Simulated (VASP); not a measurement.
# Ca (Fm-3m) in VASP: a series of runs

Runs on Ca. Level: PBEsol. Tasks: single point, relaxation of cell and atoms.

Everything below comes from runs of VASP 6.6.1. Logs are shortened: lines on timing, memory, paths and dates and some standing lists are left out, and cuts for length are marked.

### Step 1. The cell of the first run

The structure is cubic, space group Fm-3m (No. 225). Conventional cell: a = 5.451 Å, b = 5.451 Å, c = 5.451 Å, α = 90.00°, β = 90.00°, γ = 90.00°. Ca (site symmetry m-3m) has 12 Ca at 3.85 Å within 5.1 Å.

### Step 2. Single point, PBEsol

The input, INCAR:

```
PREC = Accurate
ENCUT = 500
EDIFF = 1E-6
ISMEAR = 1
SIGMA = 0.02
LREAL = False
LASPH = True
NELM = 120
ALGO = Normal
ISIF = 2
LWAVE = False
LCHARG = False
GGA = PS
NBANDS = 11
GGA_COMPAT = False
```

The input, KPOINTS:

```
regular mesh
0
Gamma
  8 8 8
```

The input, POSCAR:

```
Ca
1.0
    0.0000000000      2.7256774009      2.7256774009
    2.7256774009      0.0000000000      2.7256774009
    2.7256774009      2.7256774009      0.0000000000
Ca
1
Direct
    0.0000000000      0.0000000000      0.0000000000
```

Potentials or basis: VASP PAW PBE potentials, release 64 (Ca_sv).

Command:

```sh
$ cat potpaw_PBE.64/Ca_sv/POTCAR > POTCAR
$ mpirun -np 1 vasp_std > vasp.out
```

OUTCAR:

```text
PREC = Accurate
   ENCUT = 500
   EDIFF = 1E-6
   ISMEAR = 1
   LREAL = False
   LASPH = True
   NELM = 120
   ISIF = 2
   GGA = PS

 ion  position               nearest neighbor table
   1  0.000  0.000  0.000-

  LATTYP: Found a face centered cubic cell.
 ALAT       =     5.4513548018

  Lattice vectors:

 A1 = (   0.0000000000,   2.7256774009,   2.7256774009)
 A2 = (   2.7256774009,   0.0000000000,   2.7256774009)
 A3 = (   2.7256774009,   2.7256774009,   0.0000000000)

Analysis of symmetry for initial positions (statically):
=====================================================================
 Subroutine PRICEL returns:
 Original cell was already a primitive cell.

 Routine SETGRP: Setting up the symmetry group for a
 face centered cubic supercell.

 Subroutine GETGRP returns: Found 48 space group operations
 (whereof 48 operations were pure point group operations)
 out of a pool of 48 trial point group operations.

The static configuration has the point symmetry O_h .

Analysis of symmetry for dynamics (positions and initial velocities):
=====================================================================
 Subroutine PRICEL returns:
 Original cell was already a primitive cell.

 Routine SETGRP: Setting up the symmetry group for a
 face centered cubic supercell.

 Subroutine GETGRP returns: Found 48 space group operations
 (whereof 48 operations were pure point group operations)
 out of a pool of 48 trial point group operations.

The dynamic configuration has the point symmetry O_h .

 Subroutine INISYM returns: Found 48 space group operations
 (whereof 48 operations are pure point group operations),
 and found     1 'primitive' translations

----------------------------------------------------------------------------------------

                                     Primitive cell

  volume of cell :      40.4998

  direct lattice vectors                    reciprocal lattice vectors
     0.000000000  2.725677401  2.725677401    -0.183440637  0.183440637  0.183440637
     2.725677401  0.000000000  2.725677401     0.183440637 -0.183440637  0.183440637
     2.725677401  2.725677401  0.000000000     0.183440637  0.183440637 -0.183440637

  length of vectors
     3.854689947  3.854689947  3.854689947     0.317728504  0.317728504  0.317728504

  position of ions in fractional coordinates (direct lattice)
     0.000000000  0.000000000  0.000000000

  ion indices of the primitive-cell ions
   primitive index   ion index
                 1           1

----------------------------------------------------------------------------------------

 KPOINTS: regular mesh

Automatic generation of k-mesh.
 Grid dimensions read from file:
 generate k-points for:    8    8    8

 Generating k-lattice:

  Cartesian coordinates                     Fractional coordinates (reciprocal lattice)
    -0.022930080  0.022930080  0.022930080     0.125000000  0.000000000  0.000000000
     0.022930080 -0.022930080  0.022930080     0.000000000  0.125000000  0.000000000
     0.022930080  0.022930080 -0.022930080     0.000000000  0.000000000  0.125000000

  Length of vectors
     0.039716063  0.039716063  0.039716063

  Shift w.r.t. Gamma in fractional coordinates (k-lattice)
     0.000000000  0.000000000  0.000000000

 Subroutine IBZKPT returns following result:
 ===========================================

 Found     29 irreducible k-points:

 Following reciprocal coordinates:
            Coordinates               Weight
  0.000000  0.000000  0.000000      1.000000
  0.125000  0.000000  0.000000      8.000000
  0.250000  0.000000  0.000000      8.000000
  0.375000  0.000000  0.000000      8.000000
  0.500000  0.000000  0.000000      4.000000
  0.125000  0.125000  0.000000      6.000000
[... 16 lines left out ...]
  0.500000  0.250000  0.125000     48.000000
 -0.375000  0.250000  0.125000     24.000000
 [... further k-points ...]
   k-points           NKPTS =     29   k-points in BZ     NKDIM =     29   number of bands    NBANDS=     11
   number of dos      NEDOS =    301   number of ions     NIONS =      1
   total plane-waves  NPLWV =  21952
   dimension x,y,z NGX =    28 NGY =   28 NGZ =   28
   dimension x,y,z NGXF=    56 NGYF=   56 NGZF=   56
   ions per type =               1
   NGX,Y,Z   is equivalent  to a cutoff of  12.08, 12.08, 12.08 a.u.
   NGXF,Y,Z  is equivalent  to a cutoff of  24.15, 24.15, 24.15 a.u.
 SYSTEM =  unknown system
   PREC   = accura    normal or accurate (medium, high low for compatibility)
   ISTART =      0    job   : 0-new  1-cont  2-samecut
   ICHARG =      2    charge: 1-file 2-atom 10-const
   ISPIN  =      1    spin polarized calculation?
   LNONCOLLINEAR =      F non collinear calculations
   LSORBIT =      F    spin-orbit coupling
   LASPH  =      T    aspherical Exc in radial PAW
   ENCUT  =  500.0 eV  36.75 Ry    6.06 a.u.   7.03  7.03  7.03*2*pi/ulx,y,z
   NELM   =    120;   NELMIN=  2; NELMDL= -5     # of ELM steps
   EDIFF  = 0.1E-05   stopping-criterion for ELM
   LREAL  =      F    real-space projection
   EDIFFG = 0.1E-04   stopping-criterion for IOM
   NSW    =      0    number of steps for IOM
   IBRION =     -1    ionic relax: 0-MD 1-quasi-New 2-CG
   NFREE  =      0    steps in history (QN), initial steepest desc. (CG)
   ISIF   =      2    stress and relaxation
   ISYM   =      2    0-nonsym 1-usesym 2-fastsym
   POTIM  = 0.5000    time-step for ionic-motion
   TEBEG  =    0.0;   TEEND  =   0.0 temperature during run
   PSTRESS=    0.0 pullay stress
   NELECT =      10.0000    total number of electrons
   NUPDOWN=      -1.0000    fix difference up-down
   EMIN   =  10.00;   EMAX   =-10.00  energy-range for DOS
   EFERMI =   0.00;   METHOD = LEGACY
   ISMEAR =     1;   SIGMA  =   0.02  broadening in eV -4-tet -1-fermi 0-gaus
   EFERMI_NEDOS =   21; number of points for ismear=-14 and -15
   IALGO  =     38    algorithm
   IMIX   =      4    mixing-type and parameters
     AMIX     =   0.40;   BMIX     =  1.00
     AMIX_MAG =   1.60;   BMIX_MAG =  1.00
  volume/ion in A,a.u.               =      40.50       273.31
  Fermi-wavevector in a.u.,A,eV,Ry     =   1.027047  1.940838 14.351777  1.054826
  Thomas-Fermi vector in A             =   2.160972
   LORBIT       =      0    0 simple, 1 ext, 2 COOP (PROOUT), +10 PAW based schemes
   GGA     = PS    functional components
   LHFCALC =     F    Hartree Fock is set to
   AEXX    =    0.0000 exact exchange contribution
   IVDW    =     0    specifies the selected vdW correction
   LEPSILON=     F    determine dielectric tensor
   LRPA    =     F    only Hartree local field effects (RPA)
 non-spin polarized calculation
 Methfessel and Paxton  Order N= 1 SIGMA  =   0.02
  energy-cutoff  :      500.00
  volume of cell :       40.50
 maximum number of plane-waves:      1056
   NGX = 13   NGY = 13   NGZ = 13

 number of electron      10.0000000 magnetization

 number of electron       9.9999997 magnetization

 Free energy of the ion-electron system (eV)
  ---------------------------------------------------
  ext. energy  EPLUGINS =         0.00000000
  ---------------------------------------------------
  free energy    TOTEN  =        -2.13319885 eV

  energy without entropy =       -2.13294230  energy(sigma->0) =       -2.13311333

 E-fermi :   1.9913     XC(G=0):  -7.9411

 val. band max:        1.9893405025   @ k =  -0.3750   0.2500   0.1250
 cond. band min:       2.0585968980   @ k =  -0.3750   0.3750   0.0000
 fundamental gap:      0.0692563955
 Fermi energy:         1.9913201211

 k-point     1 :       0.0000    0.0000    0.0000
  band No.  band energies     occupation
      1     -39.6860      2.00000
      2     -20.6724      2.00000
      3     -20.6724      2.00000
      4     -20.6724      2.00000
      5      -2.0541      2.00000
      6       4.4373      0.00000
      7       4.4373      0.00000
      8       4.4373      0.00000
      9       5.5708      0.00000
     10       5.5708      0.00000
     11      11.3606      0.00000

 k-point     2 :       0.1250    0.0000    0.0000
  band No.  band energies     occupation
      1     -39.6836      2.00000
      2     -20.6969      2.00000
      3     -20.6758      2.00000
      4     -20.6758      2.00000
      5      -1.7789      2.00000
      6       4.1493      0.00000
      7       4.5329      0.00000
      8       4.5329      0.00000
      9       5.4936      0.00000
     10       5.4936      0.00000
     11      11.5591      0.00000

 k-point     3 :       0.2500    0.0000    0.0000
  band No.  band energies     occupation
      1     -39.6776      2.00000
      2     -20.7553      2.00000
      3     -20.6837      2.00000
      4     -20.6837      2.00000
      5      -1.0001      2.00000
      6       3.4857      0.00000
      7       4.5795      0.00000
      8       4.5795      0.00000
      9       5.5800      0.00000
     10       5.5800      0.00000
     11       9.7263      0.00000

 k-point     4 :       0.3750    0.0000    0.0000
  band No.  band energies     occupation
      1     -39.6716      2.00000
      2     -20.8129      2.00000
      3     -20.6917      2.00000
      4     -20.6917      2.00000
      5       0.1245      2.00000
      6       2.6606      0.00000
      7       4.4088      0.00000
      8       4.4088      0.00000
      9       6.0312      0.00000
     10       6.0312      0.00000
     11       8.1319      0.00000
[... 239 lines left out ...]
 k-point    22 :       0.3750    0.2500    0.1250
  band No.  band energies     occupation
      1     -39.6731      2.00000
      2     -20.7696      2.00000
      3     -20.7137      2.00000
      4     -20.6939      2.00000
      5      -0.3491      2.00000
      6       3.2594      0.00000
      7       4.0569      0.00000
      8       5.0266      0.00000
      9       5.1632      0.00000
     10       6.1387      0.00000
     11       9.7548      0.00000

 k-point    23 :       0.5000    0.2500    0.1250
  band No.  band energies     occupation
      1     -39.6683      2.00000
      2     -20.8006      2.00000
      3     -20.7318      2.00000
      4     -20.7034      2.00000
      5       0.7139      2.00000
      6       2.7578      0.00000
      7       3.6282      0.00000
      8       4.8594      0.00000
      9       5.7573      0.00000
     10       6.5458      0.00000
     11       8.1062      0.00000

 k-point    24 :      -0.3750    0.2500    0.1250
  band No.  band energies     occupation
      1     -39.6663      2.00000
      2     -20.8138      2.00000
      3     -20.7375      2.00000
      4     -20.7086      2.00000
      5       1.7198      2.00000
      6       1.9893      1.16662
      7       3.5693      0.00000
      8       4.7582      0.00000
      9       6.1279      0.00000
     10       6.7226      0.00000
     11       7.2248      0.00000

 [... further k-points ...]
[... 5 lines left out ...]
  --------------------------------------------------------------------------------------
  -------------------------------------------------------------------------------------
  Total       -0.0016906     -0.0016906     -0.0016906      0.0000000      0.0000000     -0.0000000
  in kB       -0.0668818     -0.0668818     -0.0668818      0.0000000      0.0000000     -0.0000000
  external PRESSURE =      -0.0668818 kB  Pullay stress =       0.0000000 kB

 VOLUME and BASIS-vectors are now :
 -----------------------------------------------------------------------------
  energy-cutoff  :      500.00
  volume of cell :       40.50
      direct lattice vectors                 reciprocal lattice vectors
     0.000000000  2.725677401  2.725677401    -0.183440637  0.183440637  0.183440637
     2.725677401  0.000000000  2.725677401     0.183440637 -0.183440637  0.183440637
     2.725677401  2.725677401  0.000000000     0.183440637  0.183440637 -0.183440637

 POSITION                                       TOTAL-FORCE (eV/Angst)
 -----------------------------------------------------------------------------------
      0.00000      0.00000      0.00000         0.000000      0.000000      0.000000
 -----------------------------------------------------------------------------------
    total drift:                               -0.000000     -0.000000     -0.000000

  FREE ENERGIE OF THE ION-ELECTRON SYSTEM (eV)
  ---------------------------------------------------
  free  energy   TOTEN  =        -2.1331988459 eV

  energy  without entropy=       -2.1329422977  energy(sigma->0) =       -2.13311333
```

Run time: 22 s. Hardware: 1 thread of Intel Xeon 8259CL, shared host; peak memory 0.15 GiB.

Results:

| Item | Value |
| --- | --- |
| Free energy | -2.1332 eV |
| Pressure | 0.0 GPa |
| Band gap on the k mesh | zero (band 5 reaches 2.23 eV, above the bottom of band 6 at 1.93 eV) |

Caveat: the PAW data sets were made with another functional, which shifts forces and pressure a little.

### Step 3. Relaxation of cell and atoms, PBEsol

This run uses another cell than the first one, of 43.63 Å³/atom, 1.077 times its volume.

The input, INCAR:

```
PREC = Accurate
ENCUT = 500
EDIFF = 1E-7
ISMEAR = 1
SIGMA = 0.02
LREAL = False
LASPH = True
NELM = 120
ALGO = Normal
ISIF = 3
LWAVE = False
LCHARG = False
GGA = PS
IBRION = 2
NSW = 60
EDIFFG = -0.01
GGA_COMPAT = False
NELMIN = 4
```

The input, KPOINTS:

```
Automatic mesh
0
Gamma
  8 8 8
```

The input, POSCAR:

```
Ca
1.0
    0.0000000000      2.7942000000      2.7942000000
    2.7942000000      0.0000000000      2.7942000000
    2.7942000000      2.7942000000      0.0000000000
Ca
1
Direct
    0.0000000000      0.0000000000      0.0000000000
```

Potentials or basis: VASP PAW PBE potentials, release 64 (Ca_sv).

Command:

```sh
$ cat potpaw_PBE.64/Ca_sv/POTCAR > POTCAR
$ mpirun -np 1 vasp_std > vasp.out
```

It took 82 s on 1 thread of Intel Xeon 8259CL, shared host; peak memory 0.18 GiB.

It converged, with:

* Free energy: -2.1339 eV
* Relaxed volume: 40.58 Å³/atom
* Relaxed cell: a = 3.857 Å, b = 3.857 Å, c = 3.857 Å, α = 60.00°, β = 60.00°, γ = 60.00°
* Space group after relaxing (to 0.05 Å): Fm-3m (No. 225)
* Energy gained by relaxing: 12.5 meV/atom
* Ionic steps: 3
* Pressure after relaxing: 0.0 GPa
* Band gap on the k mesh: zero (band 5 reaches 2.22 eV, above the bottom of band 6 at 1.92 eV)

Step by step:
```csv
step,energy change (eV),largest force (eV/Å),pressure (GPa),volume (Å³)
1,0.0000,0.0000,-1.22,43.63
2,-0.0109,0.0000,-0.46,41.57
3,-0.0125,0.0000,-0.03,40.58
```

Final structure:
```
Ca
1.0
     0.00000    2.72757    2.72757
     2.72757    0.00000    2.72757
     2.72757    2.72757    0.00000
Ca
1
Direct
  0.00000 0.00000 0.00000
```

Levels at points of the mesh, in eV from the Fermi level:
| k point | band 2 | band 3 | band 4 | band 5 | band 6 | band 7 | band 8 | band 9 |
| --- | --- | --- | --- | --- | --- | --- | --- | --- |
| (0.00, 0.00, 0.00) | -22.67 | -22.67 | -22.67 | -4.04 | 2.44 | 2.44 | 2.44 | 3.57 |
| (0.50, 0.00, 0.00) | -22.83 | -22.69 | -22.69 | -0.96 | -0.06 | 2.32 | 2.32 | 4.30 |
| (0.50, 0.50, 0.00) | -22.82 | -22.73 | -22.73 | -0.44 | 0.61 | 1.10 | 4.29 | 4.49 |

Caveat: the PAW data sets were made with another functional, which shifts forces and pressure a little.
